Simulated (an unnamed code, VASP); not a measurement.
**Ag: VASP beside the unnamed code**

INCAR

```
PREC = Accurate
ENCUT = 520
EDIFF = 1E-6
ISMEAR = 0
SIGMA = 0.15
LREAL = False
LASPH = True
NELM = 80
ALGO = Fast
ISIF = 2
LWAVE = False
LCHARG = True
GGA = PS
LELF = True
LVHAR = True
NBANDS = 18
```

KPOINTS

```
regular mesh
0
Gamma
  24 24 14
```

Contents of POSCAR:

```
Ag
1.0
    2.6376976549      0.0000000000      0.0000000000
   -1.3188488275      2.2843131767      0.0000000000
    0.0000000000      0.0000000000      4.8783435261
Ag
2
Direct
    0.3333333333      0.6666666667      0.2500000000
    0.6666666667      0.3333333333      0.7500000000
```

Input for the unnamed code:

```yaml
crystal:
  lattice:
    - [2.6376976549, 0.0, 0.0]
    - [-1.3188488275, 2.2843131767, 0.0]
    - [0.0, 0.0, 4.8783435261]
  atoms:
    - { symbol: Ag, position: [0.3333333333, 0.6666666667, 0.25] }
    - { symbol: Ag, position: [0.6666666667, 0.3333333333, 0.75] }
basis:
  ecutwfc: 420
kpoints:
  mp_grid: { grid: [24, 24, 14] }
hamiltonian:
  xc: pbesol
scf:
  occupations: { method: gaussian, width: 0.15 }
output:
  forces: true
  stress: true
  eigenvalues: true
```

Change from the starting cell: strain -0.080 along x and y, +0.040 along z, atoms carried along.

Alike in both runs: task single point; functional PBEsol; k mesh 24 × 24 × 14; occupations gaussian, width 0.15 eV; no spin polarisation.

|  | VASP | unnamed code |
| --- | --- | --- |
| version | VASP 6.6.1 | unnamed code |
| potentials or method | VASP PAW PBE potentials, release 64 (Ag) | scalar-relativistic, plane waves, PAW |
| plane-wave cutoff (eV) | 520 | 420 |
| valence electrons in the cell | 22 | 38 |

The unnamed code gave:

| Quantity | Value |
| --- | --- |
| gap on the k mesh at the Fermi level (eV) | none |
| pressure (GPa) | 25.0 |
| traceless stress, the component that is largest in VASP (GPa) | -17.59 |

Problem. Which values does VASP return?

Solution. gap on the k mesh at the Fermi level (eV): none; pressure (GPa): 24.6; traceless stress, the component that is largest in VASP (GPa): -17.43.

VASP's potentials were made for PBE, not for PBEsol. A gap of «none» marks a metal or a gap that the smearing closes. VASP's potentials hold 22 valence electrons a cell and the unnamed code's 38, so a difference there can come from the potentials and not from the codes.

Cost of the runs:

|  | VASP | unnamed code |
| --- | --- | --- |
| wall time | not given | 6.6 s |
| run on | 1 core | 2 threads |
| processor | Intel Xeon Platinum 8259CL (Skylake/Cascade Lake) | Arm Neoverse V1 |
| launch command | `mpirun -np 1 vasp_std > vasp.out` | `dft run input.yaml --threads 2 --pin off --max-ram 5120MiB --backend cpu --events-out ev --progress --plain --runs-dir out` |

Each time is that of a single run on a shared host, so it is rough. A run may also have computed things that aren't shown. The unnamed code was a development build. These times show the scale of the cost.
